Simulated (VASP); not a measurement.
A run of VASP 6.6.1 is set up as follows.

Contents of INCAR:

```
PREC = Accurate ; ENCUT = 750
EDIFF = 1E-6 ; ISMEAR = 1
SIGMA = 0.01 ; LREAL = False
LASPH = True ; NELM = 120
ALGO = Normal ; ISIF = 2
LWAVE = False ; LCHARG = False
GGA = RP ; NBANDS = 12
GGA_COMPAT = False
```

File KPOINTS:

```
regular mesh
0
Gamma
  6 6 6
```

The input POSCAR:

```
LiCl
1.0
    0.0000000000      2.6292508793      2.6292508793
    2.6292508793      0.0000000000      2.6292508793
    2.6292508793      2.6292508793      0.0000000000
Cl Li
1 1
Direct
    0.5000000000      0.5000000000      0.5000000000
    0.0000000000      0.0000000000      0.0000000000
```

Potentials or basis: VASP PAW PBE potentials, release 64 (Cl, Li_sv).

The run is started by

```bash
$ cat potpaw_PBE.64/Cl/POTCAR potpaw_PBE.64/Li_sv/POTCAR > POTCAR
$ mpirun -np 1 vasp_std > vasp.out
```

(1) Estimate the band gap on the k mesh.

(2) Estimate the pressure.

## Answers

(1) 6.20 eV.

(2) -0.2 GPa.

Caveat: the PAW data sets were made with another functional, which shifts forces and pressure a little.

The RPBE single point behind this (2 atoms in its input) took 6.9 s of wall time on one MPI rank of Intel Xeon 8481C. The host was shared, so the time is rough.
